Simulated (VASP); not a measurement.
# Bi (Im-3m) in VASP: further runs

The runs below take Bi through single point, with PBEsol.

All numbers are computed with VASP 6.6.1; they aren't measurements. Logs are shortened: lines on timing, memory, paths and dates and some standing lists are left out, and cuts for length are marked.

### 1 The cell of the first run

The structure is cubic, space group Im-3m (No. 229). Conventional cell: a = 3.760 Å, b = 3.760 Å, c = 3.760 Å, α = 90.00°, β = 90.00°, γ = 90.00°. Within 4.3 Å of Bi (site symmetry m-3m) lie 14 Bi at 3.26 to 3.76 Å.

This isn't the form of Bi at room conditions, which is rhombohedral.

### 2 Single point, PBEsol

Input file INCAR:

```
SYSTEM = Bi
  PREC = Accurate
  ENCUT = 500
  EDIFF = 1E-6
  ISMEAR = -1
  SIGMA = 0.08
  LREAL = .False.
  LASPH = .True.
  NELM = 120
  ALGO = Normal
  ISIF = 2
  LWAVE = .False.
  LCHARG = .False.
  GGA = PS
  NBANDS = 14
  GGA_COMPAT = .False.
```

Input file KPOINTS:

```
Automatic mesh
0
Gamma
  14 14 14
  0 0 0
```

Input file POSCAR:

```
Bi
1.0
   -1.8798051407      1.8798051407      1.8798051407
    1.8798051407     -1.8798051407      1.8798051407
    1.8798051407      1.8798051407     -1.8798051407
Bi
1
Direct
    0.0000000000      0.0000000000      0.0000000000
```

Potentials or basis: VASP PAW PBE potentials, release 64 (Bi_d).

On the command line:

```sh
$ cat potpaw_PBE.64/Bi_d/POTCAR > POTCAR
$ mpirun -np 1 vasp_std > vasp.out
```

OUTCAR:

```text
SYSTEM = Bi
   PREC = Accurate
   ENCUT = 500
   EDIFF = 1E-6
   ISMEAR = -1
   LREAL = .False.
   LASPH = .True.
   NELM = 120
   ISIF = 2
   GGA = PS

 ion  position               nearest neighbor table
   1  0.000  0.000  0.000-

  LATTYP: Found a body centered cubic cell.
 ALAT       =     3.7596102814

  Lattice vectors:

 A1 = (  -1.8798051407,   1.8798051407,   1.8798051407)
 A2 = (   1.8798051407,  -1.8798051407,   1.8798051407)
 A3 = (   1.8798051407,   1.8798051407,  -1.8798051407)

Analysis of symmetry for initial positions (statically):
=====================================================================
 Subroutine PRICEL returns:
 Original cell was already a primitive cell.

 Routine SETGRP: Setting up the symmetry group for a
 body centered cubic supercell.

 Subroutine GETGRP returns: Found 48 space group operations
 (whereof 48 operations were pure point group operations)
 out of a pool of 48 trial point group operations.

The static configuration has the point symmetry O_h .

Analysis of symmetry for dynamics (positions and initial velocities):
=====================================================================
 Subroutine PRICEL returns:
 Original cell was already a primitive cell.

 Routine SETGRP: Setting up the symmetry group for a
 body centered cubic supercell.

 Subroutine GETGRP returns: Found 48 space group operations
 (whereof 48 operations were pure point group operations)
 out of a pool of 48 trial point group operations.

The dynamic configuration has the point symmetry O_h .

 Subroutine INISYM returns: Found 48 space group operations
 (whereof 48 operations are pure point group operations),
 and found     1 'primitive' translations

----------------------------------------------------------------------------------------

                                     Primitive cell

  volume of cell :      26.5704

  direct lattice vectors                    reciprocal lattice vectors
    -1.879805141  1.879805141  1.879805141     0.000000000  0.265985016  0.265985016
     1.879805141 -1.879805141  1.879805141     0.265985016  0.000000000  0.265985016
     1.879805141  1.879805141 -1.879805141     0.265985016  0.265985016  0.000000000

  length of vectors
     3.255918012  3.255918012  3.255918012     0.376159617  0.376159617  0.376159617
[... 83 lines left out ...]
   IBRION =     -1    ionic relax: 0-MD 1-quasi-New 2-CG
   NFREE  =      0    steps in history (QN), initial steepest desc. (CG)
   ISIF   =      2    stress and relaxation
   ISYM   =      2    0-nonsym 1-usesym 2-fastsym
   POTIM  = 0.5000    time-step for ionic-motion
   TEBEG  =    0.0;   TEEND  =   0.0 temperature during run
   PSTRESS=    0.0 pullay stress
   NELECT =      15.0000    total number of electrons
   NUPDOWN=      -1.0000    fix difference up-down
   EMIN   =  10.00;   EMAX   =-10.00  energy-range for DOS
   EFERMI =   0.00;   METHOD = LEGACY
   ISMEAR =    -1;   SIGMA  =   0.08  broadening in eV -4-tet -1-fermi 0-gaus
   EFERMI_NEDOS =   21; number of points for ismear=-14 and -15
   IALGO  =     38    algorithm
   IMIX   =      4    mixing-type and parameters
     AMIX     =   0.40;   BMIX     =  1.00
     AMIX_MAG =   1.60;   BMIX_MAG =  1.00
  volume/ion in A,a.u.               =      26.57       179.31
  Fermi-wavevector in a.u.,A,eV,Ry     =   1.353025  2.556846 24.907860  1.830676
  Thomas-Fermi vector in A             =   2.480315
   LORBIT       =      0    0 simple, 1 ext, 2 COOP (PROOUT), +10 PAW based schemes
   GGA     = PS    functional components
   LHFCALC =     F    Hartree Fock is set to
   AEXX    =    0.0000 exact exchange contribution
   IVDW    =     0    specifies the selected vdW correction
   LEPSILON=     F    determine dielectric tensor
   LRPA    =     F    only Hartree local field effects (RPA)
 non-spin polarized calculation
  energy-cutoff  :      500.00
  volume of cell :       26.57
 maximum number of plane-waves:       694
   NGX = 11   NGY = 11   NGZ = 11

 number of electron      14.9999993 magnetization

 Free energy of the ion-electron system (eV)
  ---------------------------------------------------
  ext. energy  EPLUGINS =         0.00000000
  ---------------------------------------------------
  free energy    TOTEN  =        -4.13228567 eV

  energy without entropy =       -4.12015900  energy(sigma->0) =       -4.12622233

 E-fermi :   9.8431     XC(G=0): -11.2164

 val. band max:        9.8244597965   @ k =   0.1429   0.1429   0.0000
 cond. band min:       9.8443065632   @ k =   0.3571   0.1429   0.0000
 fundamental gap:      0.0198467667
 Fermi energy:         9.8430876748

 k-point     1 :       0.0000    0.0000    0.0000
  band No.  band energies     occupation
      1     -13.2539      2.00000
      2     -13.2539      2.00000
      3     -13.2539      2.00000
      4     -13.0375      2.00000
      5     -13.0375      2.00000
      6      -4.8897      2.00000
      7      16.2259      0.00000
      8      16.2259      0.00000
      9      16.2259      0.00000
     10      20.3368      0.00000
     11      20.3368      0.00000
     12      20.3368      0.00000
     13      21.2241      0.00000
     14      22.6585      0.00000
[... 377 lines left out ...]
      1     -13.2752      2.00000
      2     -13.1332      2.00000
      3     -13.0962      2.00000
      4     -13.0302      2.00000
      5     -12.9918      2.00000
      6      -0.2271      2.00000
      7       5.3554      2.00000
      8       6.6135      2.00000
      9      12.5251      0.00000
     10      19.4954      0.00000
     11      20.9882      0.00000
     12      21.5474      0.00000
     13      25.4733      0.00000
     14      27.6343      0.00000

 [... further k-points ...]

------------------------ aborting loop because EDIFF is reached ----------------------------------------

  FORCE on cell =-STRESS in cart. coord.  units (eV):
  Direction    XX          YY          ZZ          XY          YZ          ZX
  --------------------------------------------------------------------------------------
  -------------------------------------------------------------------------------------
  Total        1.5672338      1.5672338      1.5672338     -0.0000000     -0.0000000      0.0000000
  in kB       94.5030614     94.5030614     94.5030614     -0.0000000     -0.0000000      0.0000000
  external PRESSURE =      94.5030614 kB  Pullay stress =       0.0000000 kB

 VOLUME and BASIS-vectors are now :
 -----------------------------------------------------------------------------
  energy-cutoff  :      500.00
  volume of cell :       26.57
      direct lattice vectors                 reciprocal lattice vectors
    -1.879805141  1.879805141  1.879805141     0.000000000  0.265985016  0.265985016
     1.879805141 -1.879805141  1.879805141     0.265985016  0.000000000  0.265985016
     1.879805141  1.879805141 -1.879805141     0.265985016  0.265985016  0.000000000

 POSITION                                       TOTAL-FORCE (eV/Angst)
 -----------------------------------------------------------------------------------
      0.00000      0.00000      0.00000         0.000000      0.000000     -0.000000
 -----------------------------------------------------------------------------------
    total drift:                                0.000000      0.000000      0.000000

  FREE ENERGIE OF THE ION-ELECTRON SYSTEM (eV)
  ---------------------------------------------------
  free  energy   TOTEN  =        -4.1322856651 eV

  energy  without entropy=       -4.1201590013  energy(sigma->0) =       -4.12622233
```

Wall time 30 s (1 thread of Intel Xeon 8481C, shared host); peak memory 0.16 GiB.

Results:

```
Free energy            : -4.1323 eV
Pressure               : 9.5 GPa
Band gap on the k mesh : zero (an odd number of electrons rules out a gap without spin polarisation)
```

Caveat: the cell stands under pressure; the PAW data sets were made with another functional, which shifts forces and pressure a little; spin-orbit coupling is left out, which moves the levels of the heavy elements.

### 3 Single point, PBEsol

Input file INCAR:

```
PREC = Accurate ; ENCUT = 500
EDIFF = 1E-6 ; ISMEAR = -1
SIGMA = 0.08 ; LREAL = F
LASPH = T ; NELM = 120
ALGO = Normal ; ISIF = 2
LWAVE = F ; LCHARG = T
GGA = PS ; LELF = T
LVHAR = T ; NBANDS = 14
GGA_COMPAT = F
```

Input file KPOINTS:

```
Automatic mesh
0
Gamma
  14 14 14
```

POSCAR is that of step 2.

Potentials or basis: VASP PAW PBE potentials, release 64 (Bi_d).

On the command line:

```sh
$ cat potpaw_PBE.64/Bi_d/POTCAR > POTCAR
$ mpirun -np 1 vasp_std > vasp.out
```

Wall time 26 s (1 thread of AMD EPYC (Zen 3), shared host); peak memory 0.13 GiB.

It converged, with:

```
Free energy            : -4.1323 eV
Pressure               : 9.5 GPa
Band gap on the k mesh : zero (an odd number of electrons rules out a gap without spin polarisation)
```

Levels at points of the mesh, in eV from the Fermi level:
```tsv
k point	band 5	band 6	band 7	band 8	band 9	band 10
(0.00, 0.00, 0.00)	-22.88	-14.73	6.38	6.38	6.38	10.49
(0.50, 0.00, 0.00)	-22.74	-10.70	-6.06	1.91	3.88	6.62
(0.50, 0.50, 0.50)	-22.78	-7.79	-2.17	-2.17	-2.17	3.40
```

Caveat: the cell stands under pressure; the PAW data sets were made with another functional, which shifts forces and pressure a little; spin-orbit coupling is left out, which moves the levels of the heavy elements.
